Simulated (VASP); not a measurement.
# Ta8HC4 (a cell with a defect) in VASP: single point with PBEsol

Aim: the single point of Ta8HC4 (a cell with a defect) with PBEsol.

Everything below comes from runs of VASP 6.6.1. Logs are shortened: lines on timing, memory, paths and dates and some standing lists are left out, and cuts for length are marked.

## (1) The cell of the first run

The cell holds a defect, 13 atoms: a = 5.814 Å, b = 5.814 Å, c = 6.191 Å, α = 105.44°, β = 105.44°, γ = 115.66°.

## (2) Single point, PBEsol

INCAR reads:

```
SYSTEM = Ta8HC4
PREC = Accurate ; ENCUT = 520
EDIFF = 1E-7 ; ISMEAR = 0
SIGMA = 0.1 ; LREAL = .False.
LASPH = .True. ; NELM = 80
ALGO = Normal ; ISIF = 2
LWAVE = .False. ; LCHARG = .False.
GGA = PS ; NBANDS = 64
```

KPOINTS reads:

```
regular mesh
0
Gamma
  5 5 5
  0 0 0
```

POSCAR reads:

```
Ta8HC4
1.0
    1.5476503499     -2.6806090383      4.9210802891
    1.5476503499     -2.6806090383     -4.9210802891
    3.0953006998      5.3612180767      0.0000000000
Ta C H
8 4 1
Direct
    0.4616317444      0.2112420073      0.1679910139
    0.9543483137      0.7083502952      0.1699333819
    0.4587575249      0.2053873446      0.6645144236
    0.9603971308      0.7077519946      0.6674829436
    0.0408749769      0.2942431251      0.3354818975
    0.5402719098      0.7929123722      0.3325156356
    0.0384184720      0.2844097846      0.8300662795
    0.5432512386      0.7936379276      0.8320083455
    0.5003661554      0.5003643266      0.4999992794
    0.0011188338      1.0011179623      0.4999988763
    0.4991070662      0.4997296937     -0.0020870544
    0.0018166476      1.0011913196      0.0020865076
    0.1662682971      0.6662969199     -0.0000464735
```

Potentials or basis: VASP PAW PBE potentials, release 64 (Ta_pv, C, H).

Launch:

```bash
cat potpaw_PBE.64/Ta_pv/POTCAR potpaw_PBE.64/C/POTCAR potpaw_PBE.64/H/POTCAR > POTCAR
mpirun -np 1 vasp_std > vasp.out
```

OUTCAR:

```text
SYSTEM = Ta8HC4
   PREC = Accurate
   ENCUT = 520
   EDIFF = 1E-7
   ISMEAR = 0
   LREAL = .False.
   LASPH = .True.
   NELM = 80
   ISIF = 2
   GGA = PS

 ion  position               nearest neighbor table
   1  0.462  0.211  0.168-   9 2.16  11 2.17  12 2.18   5 3.02   6 3.03   7 3.04   6 3.04   8 3.05
                             2 3.06   5 3.07   4 3.09   3 3.09   3 3.10   4 3.10   2 3.13
   2  0.954  0.708  0.170-  13 1.87  10 2.14  11 2.15  12 2.18   6 3.02   5 3.03   8 3.04   5 3.05
                             6 3.05   1 3.06   4 3.07   3 3.08   7 3.09   3 3.11   4 3.12   1 3.13
   3  0.459  0.205  0.665-  10 2.17   9 2.18  11 2.18   6 3.01   8 3.02   7 3.03   7 3.05   5 3.05
                             8 3.07   2 3.08   1 3.09   4 3.09   4 3.10   1 3.10   2 3.11
   4  0.960  0.708  0.667-   9 2.18  12 2.18  10 2.18  13 2.22   5 3.01   7 3.02   8 3.03   8 3.04
                             7 3.05   6 3.07   2 3.07   1 3.09   3 3.09   3 3.10   1 3.10   2 3.12
   5  0.041  0.294  0.335-  10 2.17   9 2.18  12 2.18   4 3.01   1 3.02   2 3.03   2 3.05   3 3.05
                             1 3.07   7 3.08   8 3.09   6 3.09   6 3.10   8 3.10   7 3.11
   6  0.540  0.793  0.333-   9 2.18  11 2.18  10 2.18  13 2.22   3 3.01   2 3.02   1 3.03   1 3.04
                             2 3.05   4 3.07   7 3.07   8 3.09   5 3.09   5 3.10   8 3.10   7 3.12
   7  0.038  0.284  0.830-  13 1.87  10 2.14  12 2.15  11 2.18   4 3.02   3 3.03   1 3.04   3 3.05
                             4 3.05   8 3.06   6 3.07   5 3.08   2 3.09   5 3.11   6 3.12   8 3.13
   8  0.543  0.794  0.832-   9 2.16  12 2.17  11 2.18   3 3.02   4 3.03   2 3.04   4 3.04   1 3.05
                             7 3.06   3 3.07   6 3.09   5 3.09   5 3.10   6 3.10   7 3.13
   9  0.500  0.500  0.500-   1 2.16   8 2.16   5 2.18   3 2.18   4 2.18   6 2.18
  10  0.001  0.001  0.500-   7 2.14   2 2.14   3 2.17   5 2.17   6 2.18   4 2.18
  11  0.499  0.500  0.998-   2 2.15   1 2.17   8 2.18   7 2.18   6 2.18   3 2.18
  12  0.002  0.001  0.002-   7 2.15   8 2.17   1 2.18   2 2.18   4 2.18   5 2.18
  13  0.166  0.666  1.000-   7 1.87   2 1.87   4 2.22   6 2.22

  LATTYP: Found a face centered orthorhombic cell.
 ALAT       =     6.1906013995
 B/A-ratio  =     1.5898553215
 C/A-ratio  =     1.7320508076

  Lattice vectors:

 A1 = (   4.6429510497,   2.6806090384,  -4.9210802891)
 A2 = (   6.1906013996,   0.0000000001,   0.0000000000)
 A3 = (   1.5476503499,  -2.6806090383,  -4.9210802891)

Analysis of symmetry for initial positions (statically):
=====================================================================
 Subroutine PRICEL returns:
 Original cell was already a primitive cell.

 Routine SETGRP: Setting up the symmetry group for a
 face centered orthorhombic supercell.

 Subroutine GETGRP returns: Found  1 space group operations
 (whereof  1 operations were pure point group operations)
 out of a pool of  8 trial point group operations.

The static configuration has the point symmetry C_1 .

Analysis of symmetry for dynamics (positions and initial velocities):
=====================================================================
 Subroutine PRICEL returns:
 Original cell was already a primitive cell.

 Routine SETGRP: Setting up the symmetry group for a
 face centered orthorhombic supercell.

 Subroutine GETGRP returns: Found  1 space group operations
 (whereof  1 operations were pure point group operations)
 out of a pool of  8 trial point group operations.

The dynamic configuration has the point symmetry C_1 .

 Subroutine INISYM returns: Found  1 space group operations
 (whereof  1 operations are pure point group operations),
 and found     1 'primitive' translations

----------------------------------------------------------------------------------------

                                     Primitive cell

  volume of cell :     163.3265

  direct lattice vectors                    reciprocal lattice vectors
     1.547650350 -2.680609038  4.921080289     0.161535194 -0.093262388  0.101603707
     1.547650350 -2.680609038 -4.921080289     0.161535194 -0.093262388 -0.101603707
     3.095300700  5.361218077  0.000000000     0.161535194  0.093262388  0.000000000

  length of vectors
     5.813597650  5.813597650  6.190601400     0.212402461  0.212402461  0.186524776

  position of ions in fractional coordinates (direct lattice)
     0.461631744  0.211242007  0.167991014
     0.954348314  0.708350295  0.169933382
     0.458757525  0.205387345  0.664514424
     0.960397131  0.707751995  0.667482944
     0.040874977  0.294243125  0.335481898
     0.540271910  0.792912372  0.332515636
     0.038418472  0.284409785  0.830066280
     0.543251239  0.793637928  0.832008346
     0.500366155  0.500364327  0.499999279
     0.001118834  0.001117962  0.499998876
     0.499107066  0.499729694  0.997912946
     0.001816648  0.001191320  0.002086508
     0.166268297  0.666296920  0.999953527

  ion indices of the primitive-cell ions
   primitive index   ion index
                 1           1
                 2           2
                 3           3
                 4           4
                 5           5
                 6           6
                 7           7
                 8           8
                 9           9
                10          10
                11          11
                12          12
                13          13

----------------------------------------------------------------------------------------

 KPOINTS: regular mesh

Automatic generation of k-mesh.
 Grid dimensions read from file:
 generate k-points for:    5    5    5

 Generating k-lattice:

  Cartesian coordinates                     Fractional coordinates (reciprocal lattice)
     0.032307039 -0.018652478  0.020320741     0.200000000 -0.000000000  0.000000000
     0.032307039 -0.018652478 -0.020320741    -0.000000000  0.200000000  0.000000000
     0.032307039  0.018652478  0.000000000     0.000000000  0.000000000  0.200000000

  Length of vectors
     0.042480492  0.042480492  0.037304955

  Shift w.r.t. Gamma in fractional coordinates (k-lattice)
     0.000000000  0.000000000  0.000000000

 Subroutine IBZKPT returns following result:
 ===========================================

 Found     63 irreducible k-points:

 Following reciprocal coordinates:
            Coordinates               Weight
  0.000000  0.000000  0.000000      1.000000
  0.200000 -0.000000  0.000000      2.000000
  0.000000  0.200000 -0.200000      2.000000
  0.000000 -0.200000  0.000000      2.000000
 -0.200000 -0.000000  0.200000      2.000000
  0.400000 -0.000000 -0.000000      2.000000
[... 16 lines left out ...]
 -0.400000  0.400000  0.000000      2.000000
  0.000000  0.000000  0.200000      2.000000
 [... further k-points ...]
   k-points           NKPTS =     63   k-points in BZ     NKDIM =     63   number of bands    NBANDS=     64
   number of dos      NEDOS =    301   number of ions     NIONS =     13
   total plane-waves  NPLWV = 110592
   dimension x,y,z NGX =    48 NGY =   48 NGZ =   48
   dimension x,y,z NGXF=    96 NGYF=   96 NGZF=   96
   ions per type =               8   4   1
   NGX,Y,Z   is equivalent  to a cutoff of  13.73, 13.73, 12.89 a.u.
   NGXF,Y,Z  is equivalent  to a cutoff of  27.45, 27.45, 25.78 a.u.
 SYSTEM =  Ta8HC4
   PREC   = accura    normal or accurate (medium, high low for compatibility)
   ISTART =      0    job   : 0-new  1-cont  2-samecut
   ICHARG =      2    charge: 1-file 2-atom 10-const
   ISPIN  =      1    spin polarized calculation?
   LNONCOLLINEAR =      F non collinear calculations
   LSORBIT =      F    spin-orbit coupling
   LASPH  =      T    aspherical Exc in radial PAW
   ENCUT  =  520.0 eV  38.22 Ry    6.18 a.u.  10.81 10.81 11.51*2*pi/ulx,y,z
   NELM   =     80;   NELMIN=  2; NELMDL= -5     # of ELM steps
   EDIFF  = 0.1E-06   stopping-criterion for ELM
   LREAL  =      F    real-space projection
   EDIFFG = 0.1E-05   stopping-criterion for IOM
   NSW    =      0    number of steps for IOM
   IBRION =     -1    ionic relax: 0-MD 1-quasi-New 2-CG
   NFREE  =      0    steps in history (QN), initial steepest desc. (CG)
   ISIF   =      2    stress and relaxation
   ISYM   =      2    0-nonsym 1-usesym 2-fastsym
   POTIM  = 0.5000    time-step for ionic-motion
   TEBEG  =    0.0;   TEEND  =   0.0 temperature during run
   PSTRESS=    0.0 pullay stress
   NELECT =     105.0000    total number of electrons
   NUPDOWN=      -1.0000    fix difference up-down
   EMIN   =  10.00;   EMAX   =-10.00  energy-range for DOS
   EFERMI =   0.00;   METHOD = LEGACY
   ISMEAR =     0;   SIGMA  =   0.10  broadening in eV -4-tet -1-fermi 0-gaus
   EFERMI_NEDOS =   21; number of points for ismear=-14 and -15
   IALGO  =     38    algorithm
   IMIX   =      4    mixing-type and parameters
     AMIX     =   0.40;   BMIX     =  1.00
     AMIX_MAG =   1.60;   BMIX_MAG =  1.00
  volume/ion in A,a.u.               =      12.56        84.78
  Fermi-wavevector in a.u.,A,eV,Ry     =   1.412925  2.670040 27.162074  1.996356
  Thomas-Fermi vector in A             =   2.534623
   LORBIT       =      0    0 simple, 1 ext, 2 COOP (PROOUT), +10 PAW based schemes
   GGA     = PS    functional components
   LHFCALC =     F    Hartree Fock is set to
   AEXX    =    0.0000 exact exchange contribution
   IVDW    =     0    specifies the selected vdW correction
   LEPSILON=     F    determine dielectric tensor
   LRPA    =     F    only Hartree local field effects (RPA)
 non-spin polarized calculation
 Gauss-broadening in eV      SIGMA  =   0.10
  energy-cutoff  :      520.00
  volume of cell :      163.33
 maximum number of plane-waves:      4439
 NGX is ok and might be reduce to    48

 number of electron     105.0000003 magnetization

 Free energy of the ion-electron system (eV)
  ---------------------------------------------------
  ext. energy  EPLUGINS =         0.00000000
  ---------------------------------------------------
  free energy    TOTEN  =      -150.16417098 eV

  energy without entropy =     -150.13051528  energy(sigma->0) =     -150.14734313

 E-fermi :   6.8060     XC(G=0): -12.9984

 val. band max:        6.7991700543   @ k =   0.2000   0.4000  -0.4000
 cond. band min:       6.8154557774   @ k =   0.2000   0.2000  -0.4000
 fundamental gap:      0.0162857231
 Fermi energy:         6.8059584405

 k-point     1 :       0.0000    0.0000    0.0000
  band No.  band energies     occupation
      1     -28.2076      2.00000
      2     -28.1273      2.00000
      3     -28.1191      2.00000
      4     -28.1019      2.00000
      5     -28.0868      2.00000
      6     -28.0558      2.00000
[... 56 lines left out ...]
     63       9.8830      0.00000
     64      10.0090      0.00000

 k-point     2 :       0.2000   -0.0000    0.0000
  band No.  band energies     occupation
      1     -28.1669      2.00000
      2     -28.0960      2.00000
      3     -28.0821      2.00000
      4     -28.0593      2.00000
      5     -28.0379      2.00000
      6     -27.9983      2.00000
[... 56 lines left out ...]
     63       9.8529      0.00000
     64       9.9969      0.00000

 k-point     3 :       0.0000    0.2000   -0.2000
  band No.  band energies     occupation
      1     -28.1669      2.00000
      2     -28.0960      2.00000
      3     -28.0821      2.00000
      4     -28.0593      2.00000
      5     -28.0379      2.00000
      6     -27.9983      2.00000
[... 1396 lines left out ...]
     63      10.1075      0.00000
     64      10.8684      0.00000

 k-point    24 :       0.0000    0.0000    0.2000
  band No.  band energies     occupation
      1     -28.1748      2.00000
      2     -28.0972      2.00000
      3     -28.0889      2.00000
      4     -28.0674      2.00000
      5     -28.0579      2.00000
      6     -28.0043      2.00000
[... 56 lines left out ...]
     63       9.7354      0.00000
     64       9.8722      0.00000

 [... further k-points ...]

------------------------ aborting loop because EDIFF is reached ----------------------------------------

  FORCE on cell =-STRESS in cart. coord.  units (eV):
  Direction    XX          YY          ZZ          XY          YZ          ZX
  --------------------------------------------------------------------------------------
  -------------------------------------------------------------------------------------
  Total        2.8719911      3.3103006      3.3645442     -0.3798155     -0.6878549     -1.1916932
  in kB       28.1732477     32.4729135     33.0050240     -3.7258594     -6.7476209    -11.6901016
  external PRESSURE =      31.2170617 kB  Pullay stress =       0.0000000 kB

 VOLUME and BASIS-vectors are now :
 -----------------------------------------------------------------------------
  energy-cutoff  :      520.00
  volume of cell :      163.33
      direct lattice vectors                 reciprocal lattice vectors
     1.547650350 -2.680609038  4.921080289     0.161535194 -0.093262388  0.101603707
     1.547650350 -2.680609038 -4.921080289     0.161535194 -0.093262388 -0.101603707
     3.095300700  5.361218077  0.000000000     0.161535194  0.093262388  0.000000000

 POSITION                                       TOTAL-FORCE (eV/Angst)
 -----------------------------------------------------------------------------------
      1.56136     -0.90307      1.23219        -0.040917      0.059823      0.023007
      3.09927     -3.54600      1.21058        -0.079670      0.032599      0.161951
      3.08474      1.78229      1.24686        -0.037955      0.075090      0.036907
      4.64777     -0.89313      1.24329        -0.050581      0.060681      0.018055
      1.55706      0.90027     -1.24684        -0.045992      0.070409     -0.036899
      3.09254     -1.79106     -1.24326        -0.027201      0.074183     -0.018050
      3.06893      3.58479     -1.21054         0.011652      0.085225     -0.162049
      4.64435      0.87690     -1.23217        -0.031366      0.065305     -0.022982
      3.09643     -0.00196      0.00001        -0.041063      0.071151     -0.000009
      1.55111      2.67461      0.00000        -0.041832      0.072515     -0.000015
      4.63469      2.67254     -0.00306        -0.037043      0.065666      0.020046
      0.01111      0.00312      0.00308        -0.038348      0.064865     -0.020115
      4.38368      3.12919     -2.46068         0.460316     -0.797511      0.000153
 -----------------------------------------------------------------------------------
    total drift:                               -0.000039      0.000069     -0.000004

  FREE ENERGIE OF THE ION-ELECTRON SYSTEM (eV)
  ---------------------------------------------------
  free  energy   TOTEN  =      -150.1641709840 eV

  energy  without entropy=     -150.1305152785  energy(sigma->0) =     -150.14734313
```

Wall time 35 min (1 thread of Intel Xeon 8259CL, shared host); peak memory 0.64 GiB.

What came out:

* Free energy: -150.1642 eV
* Pressure: 3.1 GPa
* Largest force: 0.921 eV/Å
* Band gap on the k mesh: zero (an odd number of electrons rules out a gap without spin polarisation)

Forces in eV/Å, atoms in the order of the input:
```
Ta  -0.041  0.060  0.023
Ta  -0.080  0.033  0.162
Ta  -0.038  0.075  0.037
Ta  -0.051  0.061  0.018
Ta  -0.046  0.070 -0.037
Ta  -0.027  0.074 -0.018
Ta   0.012  0.085 -0.162
Ta  -0.031  0.065 -0.023
C   -0.041  0.071  0.000
C   -0.042  0.073  0.000
C   -0.037  0.066  0.020
C   -0.038  0.065 -0.020
H    0.460 -0.798  0.000
```

Caveat: the PAW data sets were made with another functional, which shifts forces and pressure a little; spin-orbit coupling is left out, which moves the levels of the heavy elements.
